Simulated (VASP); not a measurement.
**GaBAs2: single point with r2SCAN**

The system is GaBAs2.

```
B Ga As
1.0
     1.84754    1.06668    6.12991
    -1.84754    1.06668    6.12991
     0.00000   -2.13336    6.12991
B Ga As
1 1 2
Direct
  0.99812 0.99812 0.99812
  0.49930 0.49930 0.49930
  0.36688 0.36688 0.36688
  0.88570 0.88570 0.88570
```

| Item | Value |
| --- | --- |
| Program | VASP 6.6.1 |
| Task | single point |
| Functional | r2SCAN |
| Potentials or basis | VASP PAW PBE potentials, release 64 (B, Ga_d, As) |
| Cutoff | 550 eV |
| k mesh | 4 × 4 × 4 |
| Occupations | gaussian, width 0.01 eV |
| Spin | no spin polarisation |

```yaml
Pressure: 0.3 GPa
Largest_force: 0.046 eV/Å
Band_gap_on_the_k_mesh: 0.61 eV
```

Forces in eV/Å, atoms in the order of the input:
```
B    0.000  0.000  0.029
Ga   0.000  0.000  0.019
As   0.000  0.000 -0.046
As   0.000  0.000 -0.002
```

Stress tensor (GPa, compression positive):
```
 0.80  0.00  0.00
 0.00  0.80  0.00
 0.00  0.00 -0.69
```

Levels at points of the mesh, in eV from the valence-band top:
```csv
k point,band 11,band 12,band 13,band 14,band 15,band 16
"(0.00, 0.00, 0.00)",-0.85,0.00,0.00,0.61,2.13,2.78
"(0.50, 0.00, 0.00)",-4.53,-3.82,-2.31,1.29,2.81,4.56
"(0.50, 0.50, 0.00)",-4.11,-2.16,-1.63,0.70,1.07,1.57
"(0.50, 0.50, 0.50)",-2.20,-0.52,-0.52,0.73,3.02,3.45
```

Run time: 8 min on 1 thread of Intel Xeon 8259CL, with other jobs on the host, peak memory 0.39 GiB.

Caveat: the k points lie up to 0.50 Å⁻¹ apart; the PAW data sets were made with another functional, which shifts forces and pressure a little. A k mesh can miss the band edges.
